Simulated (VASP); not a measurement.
# YH3O3 (P6_3/m) in VASP: electric field gradients with r2SCAN

Aim: the electric field gradients of YH3O3 with r2SCAN.

All numbers are computed with VASP 6.6.1; they aren't measurements. Logs are shortened: lines on timing, memory, paths and dates and some standing lists are left out, and cuts for length are marked.

**1. The cell of the first run**

The structure is hexagonal, space group P6_3/m (No. 176). The conventional cell has a = 6.261 Å, b = 6.261 Å, c = 3.544 Å, α = 90.00°, β = 90.00°, γ = 120.00°. Within 3.2 Å of Y (site symmetry -6) lie 9 O at 2.41 to 2.45 Å and 12 H at 2.76 to 3.16 Å. H (site symmetry m) has 1 O at 0.97 Å within 1.3 Å. Within 1.3 Å of O (site symmetry m) lie 1 H at 0.97 Å.

**2. Electric field gradients, r2SCAN**

POSCAR

```
YH3O3
1.0
    6.2610021421      0.0000000000      0.0000000000
   -3.1305010710      5.4221869082      0.0000000000
    0.0000000000      0.0000000000      3.5440000000
Y H O
2 6 6
Direct
    0.3333333333      0.6666666667      0.2500000000
    0.6666666667      0.3333333333      0.7500000000
    0.2753696155      0.1351330996      0.2500000000
    0.1402365159      0.2753696155      0.7500000000
    0.8648669004      0.1402365159      0.2500000000
    0.7246303845      0.8648669004      0.7500000000
    0.8597634841      0.7246303845      0.2500000000
    0.1351330996      0.8597634841      0.7500000000
    0.3947375594      0.3102946984      0.2500000000
    0.0844428610      0.3947375594      0.7500000000
    0.6897053016      0.0844428610      0.2500000000
    0.6052624406      0.6897053016      0.7500000000
    0.9155571390      0.6052624406      0.2500000000
    0.3102946984      0.9155571390      0.7500000000
```

INCAR.step1

```
PREC = Accurate
ENCUT = 520
ISMEAR = -1
SIGMA = 0.02
LREAL = False
LASPH = True
NELM = 100
NBANDS = 45
GGA = PE
ALGO = Normal
EDIFF = 1E-4
LWAVE = True
LCHARG = False
```

INCAR.step2

```
PREC = Accurate
ENCUT = 520
EDIFF = 1E-8
ISMEAR = -1
SIGMA = 0.02
LREAL = False
LASPH = True
NELM = 100
ALGO = Normal
ISIF = 2
LWAVE = False
LCHARG = False
METAGGA = R2SCAN
LMIXTAU = True
LEFG = True
NBANDS = 45
ISTART = 1
```

KPOINTS

```
Automatic mesh
0
Gamma
  5 5 7
```

Potentials or basis: VASP PAW PBE potentials, release 64 (Y_sv, H, O).

The run is started by

```bash
$ cat potpaw_PBE.64/Y_sv/POTCAR potpaw_PBE.64/H/POTCAR potpaw_PBE.64/O/POTCAR > POTCAR
$ cp INCAR.step1 INCAR
$ mpirun -np 1 vasp_std > vasp.out
$ cp INCAR.step2 INCAR
$ mpirun -np 1 vasp_std > vasp.out
```

OUTCAR:

```text
PREC = Accurate
   ENCUT = 520
   EDIFF = 1E-8
   ISMEAR = -1
   LREAL = False
   LASPH = True
   NELM = 100
   ISIF = 2
   METAGGA = R2SCAN
   ISTART = 1

 ion  position               nearest neighbor table
   1  0.333  0.667  0.250-  14 2.41  14 2.41  10 2.41  10 2.41  12 2.41  12 2.41  13 2.45  11 2.45
                             9 2.45   2 4.03   2 4.03   2 4.03   2 4.03   2 4.03   2 4.03
   2  0.667  0.333  0.750-  11 2.41  11 2.41  13 2.41  13 2.41   9 2.41   9 2.41  10 2.45  14 2.45
                            12 2.45   1 4.03   1 4.03   1 4.03   1 4.03   1 4.03   1 4.03
   3  0.275  0.135  0.250-   9 0.97
   4  0.140  0.275  0.750-  10 0.97
   5  0.865  0.140  0.250-  11 0.97
   6  0.725  0.865  0.750-  12 0.97
   7  0.860  0.725  0.250-  13 0.97
   8  0.135  0.860  0.750-  14 0.97
   9  0.395  0.310  0.250-   3 0.97   2 2.41   2 2.41   1 2.45
  10  0.084  0.395  0.750-   4 0.97   1 2.41   1 2.41   2 2.45
  11  0.690  0.084  0.250-   5 0.97   2 2.41   2 2.41   1 2.45
  12  0.605  0.690  0.750-   6 0.97   1 2.41   1 2.41   2 2.45
  13  0.916  0.605  0.250-   7 0.97   2 2.41   2 2.41   1 2.45
  14  0.310  0.916  0.750-   8 0.97   1 2.41   1 2.41   2 2.45

  LATTYP: Found a hexagonal cell.
 ALAT       =     6.2610021421
 C/A-ratio  =     0.5660435693

  Lattice vectors:

 A1 = (   6.2610021421,   0.0000000000,   0.0000000000)
 A2 = (  -3.1305010710,   5.4221869082,   0.0000000000)
 A3 = (   0.0000000000,   0.0000000000,   3.5440000000)

Analysis of symmetry for initial positions (statically):
=====================================================================
 Subroutine PRICEL returns:
 Original cell was already a primitive cell.

 Routine SETGRP: Setting up the symmetry group for a
 hexagonal supercell.

 Subroutine GETGRP returns: Found 12 space group operations
 (whereof  6 operations were pure point group operations)
 out of a pool of 24 trial point group operations.

The static configuration has the point symmetry S_6 .
 The point group associated with its full space group is C_6h.

Analysis of symmetry for dynamics (positions and initial velocities):
=====================================================================
 Subroutine PRICEL returns:
 Original cell was already a primitive cell.

 Routine SETGRP: Setting up the symmetry group for a
 hexagonal supercell.

 Subroutine GETGRP returns: Found 12 space group operations
 (whereof  6 operations were pure point group operations)
 out of a pool of 24 trial point group operations.

The dynamic configuration has the point symmetry S_6 .
 The point group associated with its full space group is C_6h.

 Subroutine INISYM returns: Found 12 space group operations
 (whereof  6 operations are pure point group operations),
 and found     1 'primitive' translations

----------------------------------------------------------------------------------------

                                     Primitive cell

  volume of cell :     120.3129

  direct lattice vectors                    reciprocal lattice vectors
     6.261002142  0.000000000  0.000000000     0.159718840  0.092213715  0.000000000
    -3.130501071  5.422186908  0.000000000     0.000000000  0.184427431  0.000000000
     0.000000000  0.000000000  3.544000000     0.000000000  0.000000000  0.282167043

  length of vectors
     6.261002142  6.261002142  3.544000000     0.184427431  0.184427431  0.282167043

  position of ions in fractional coordinates (direct lattice)
     0.333333333  0.666666667  0.250000000
     0.666666667  0.333333333  0.750000000
     0.275369615  0.135133100  0.250000000
     0.140236516  0.275369615  0.750000000
     0.864866900  0.140236516  0.250000000
     0.724630385  0.864866900  0.750000000
     0.859763484  0.724630385  0.250000000
     0.135133100  0.859763484  0.750000000
     0.394737559  0.310294698  0.250000000
     0.084442861  0.394737559  0.750000000
     0.689705302  0.084442861  0.250000000
     0.605262441  0.689705302  0.750000000
     0.915557139  0.605262441  0.250000000
     0.310294698  0.915557139  0.750000000

[... 118 lines left out ...]
 NGX is ok and might be reduce to    48
   NGX = 23   NGY = 23   NGZ = 13

 number of electron      64.0000002 magnetization

 Free energy of the ion-electron system (eV)
  ---------------------------------------------------
  ext. energy  EPLUGINS =         0.00000000
  ---------------------------------------------------
  free energy    TOTEN  =      -126.67800821 eV

  energy without entropy =     -126.67800821  energy(sigma->0) =     -126.67800821

 E-fermi :   1.4772     XC(G=0): -10.8326

 val. band max:        0.9286006419   @ k =   0.0000   0.0000   0.0000
 cond. band min:       5.2896338017   @ k =   0.0000   0.0000   0.0000
 fundamental gap:      4.3610331598
 Fermi energy:         1.4772077917

 k-point     1 :       0.0000    0.0000    0.0000
  band No.  band energies     occupation
      1     -40.1424      2.00000
      2     -40.1177      2.00000
      3     -20.1673      2.00000
      4     -20.1673      2.00000
      5     -19.7750      2.00000
      6     -19.7749      2.00000
[... 929 lines left out ...]
     43      10.1868      0.00000
     44      10.5327      0.00000
 [bands above 44 left out]

------------------------ aborting loop because EDIFF is reached ----------------------------------------

  FORCE on cell =-STRESS in cart. coord.  units (eV):
  Direction    XX          YY          ZZ          XY          YZ          ZX
  --------------------------------------------------------------------------------------
  -------------------------------------------------------------------------------------
  Total       -0.7962381     -0.7962381     -0.5488466     -0.0000171      0.0000000      0.0000000
  in kB      -10.6033102    -10.6033102     -7.3088577     -0.0002277      0.0000000      0.0000000
  external PRESSURE =      -9.5051594 kB  Pullay stress =       0.0000000 kB

 VOLUME and BASIS-vectors are now :
 -----------------------------------------------------------------------------
  energy-cutoff  :      520.00
  volume of cell :      120.31
      direct lattice vectors                 reciprocal lattice vectors
     6.261002142  0.000000000  0.000000000     0.159718840  0.092213715  0.000000000
    -3.130501071  5.422186908  0.000000000     0.000000000  0.184427431  0.000000000
     0.000000000  0.000000000  3.544000000     0.000000000  0.000000000  0.282167043

 POSITION                                       TOTAL-FORCE (eV/Angst)
 -----------------------------------------------------------------------------------
     -0.00000      3.61479      0.88600         0.000000      0.000000      0.000000
      3.13050      1.80740      2.65800         0.000000      0.000000     -0.000000
      1.30106      0.73272      0.88600         0.044482      0.230716     -0.000000
      0.01598      1.49311      2.65800        -0.177565      0.153881     -0.000000
      4.97592      0.76039      0.88600        -0.222047     -0.076835     -0.000000
      1.82945      4.68947      2.65800        -0.044482     -0.230716     -0.000000
      3.11452      3.92908      0.88600         0.177565     -0.153881     -0.000000
     -1.84542      4.66180      2.65800         0.222047      0.076835      0.000000
      1.50007      1.68248      0.88600        -0.032909     -0.204203     -0.000000
     -0.70703      2.14034      2.65800         0.160390     -0.130602     -0.000000
      4.05390      0.45786      0.88600         0.193299      0.073601      0.000000
      1.63043      3.73971      2.65800         0.032909      0.204203      0.000000
      3.83753      3.28185      0.88600        -0.160390      0.130602     -0.000000
     -0.92340      4.96432      2.65800        -0.193299     -0.073601     -0.000000
 -----------------------------------------------------------------------------------
    total drift:                                0.000000     -0.000000      0.000000

  FREE ENERGIE OF THE ION-ELECTRON SYSTEM (eV)
  ---------------------------------------------------
  free  energy   TOTEN  =      -126.6780082063 eV

  energy  without entropy=     -126.6780082063  energy(sigma->0) =     -126.67800821

 Electric field gradients (V/A^2)
---------------------------------------------------------------------
 ion       V_xx      V_yy      V_zz      V_xy      V_xz      V_yz
---------------------------------------------------------------------
   1      19.803    19.804   -39.606     0.001    -0.000     0.000
   2      19.803    19.804   -39.606     0.001     0.000    -0.000
   3     -18.014    39.756   -21.742    13.789    -0.000     0.000
   4      13.372     8.369   -21.742   -31.908     0.000     0.000
   5      37.253   -15.512   -21.741    18.121     0.000    -0.000
   6     -18.014    39.756   -21.742    13.789     0.000    -0.000
   7      13.372     8.369   -21.742   -31.908    -0.000    -0.000
   8      37.253   -15.512   -21.741    18.121    -0.000     0.000
   9     -47.717   113.684   -65.967    47.054    -0.000     0.000
  10      32.584    33.383   -65.967   -93.416     0.000     0.000
  11     114.083   -48.116   -65.967    46.362     0.000    -0.000
  12     -47.717   113.684   -65.967    47.054     0.000    -0.000
  13      32.584    33.383   -65.967   -93.416    -0.000    -0.000
  14     114.083   -48.116   -65.967    46.362    -0.000     0.000
---------------------------------------------------------------------

 Electric field gradients after diagonalization (V/A^2)
 (convention: |V_zz| > |V_xx| > |V_yy|)
----------------------------------------------------------------------
 ion       V_xx      V_yy      V_zz     asymmetry (V_yy - V_xx)/ V_zz
----------------------------------------------------------------------
   1      19.804    19.802   -39.606       0.000
   2      19.804    19.802   -39.606       0.000
   3     -21.742   -21.136    42.878       0.014
   4     -21.742   -21.135    42.877       0.014
   5     -21.741   -21.136    42.877       0.014
   6     -21.742   -21.136    42.878       0.014
   7     -21.742   -21.135    42.877       0.014
   8     -21.741   -21.136    42.877       0.014
   9     -65.967   -60.433   126.400       0.044
  10     -65.967   -60.433   126.400       0.044
  11     -65.967   -60.433   126.400       0.044
  12     -65.967   -60.433   126.400       0.044
  13     -65.967   -60.433   126.400       0.044
  14     -65.967   -60.433   126.400       0.044
----------------------------------------------------------------------

           NMR quadrupolar parameters

 Cq : quadrupolar parameter    Cq=e*Q*V_zz/h
 eta: asymmetry parameters     (V_yy - V_xx)/ V_zz
 Q  : nuclear electric quadrupole moment in mb (millibarn)
----------------------------------------------------------------------
 ion       Cq(MHz)       eta       Q (mb)
----------------------------------------------------------------------
   1      -0.096       0.000       1.000
   2      -0.096       0.000       1.000
   3       0.104       0.014       1.000
   4       0.104       0.014       1.000
   5       0.104       0.014       1.000
   6       0.104       0.014       1.000
   7       0.104       0.014       1.000
   8       0.104       0.014       1.000
   9       0.306       0.044       1.000
  10       0.306       0.044       1.000
  11       0.306       0.044       1.000
  12       0.306       0.044       1.000
  13       0.306       0.044       1.000
  14       0.306       0.044       1.000
----------------------------------------------------------------------
```

It took 14 min on 1 thread of Intel Xeon 8259CL, shared host; peak memory 0.32 GiB.

What came out:

| Property | Result |
| --- | --- |
| Free energy | -126.6780 eV |
| Pressure | -1.0 GPa |
| Largest force | 0.235 eV/Å |
| Band gap on the k mesh | 4.36 eV |
| Largest electric field gradient by atom | Y -39.6; H +42.9; O +126.4 V/Å² |

Forces in eV/Å, atoms in the order of the input:
```
Y    0.000  0.000  0.000
Y    0.000  0.000  0.000
H    0.044  0.231  0.000
H   -0.178  0.154  0.000
H   -0.222 -0.077  0.000
H   -0.044 -0.231  0.000
H    0.178 -0.154  0.000
H    0.222  0.077  0.000
O   -0.033 -0.204  0.000
O    0.160 -0.131  0.000
O    0.193  0.074  0.000
O    0.033  0.204  0.000
O   -0.160  0.131  0.000
O   -0.193 -0.074  0.000
```

Stress tensor (GPa, compression positive):
```
-1.06  0.00  0.00
 0.00 -1.06  0.00
 0.00  0.00 -0.73
```

Electric field gradients, principal values (V/Å²):
```
atom    least   middle  greatest (by size)
 1 Y   19.802   19.804             -39.606
 2 Y   19.802   19.804             -39.606
 3 H  -21.136  -21.742              42.878
 4 H  -21.135  -21.742              42.877
 5 H  -21.136  -21.741              42.877
 6 H  -21.136  -21.742              42.878
 7 H  -21.135  -21.742              42.877
 8 H  -21.136  -21.741              42.877
 9 O  -60.433  -65.967             126.400
10 O  -60.433  -65.967             126.400
11 O  -60.433  -65.967             126.400
12 O  -60.433  -65.967             126.400
13 O  -60.433  -65.967             126.400
14 O  -60.433  -65.967             126.400
```

Caveat: without QUAD_EFG the Cq values of the log hold for a quadrupole moment of 1 mb, not for the nuclei; the PAW data sets were made with another functional, which shifts forces and pressure a little.
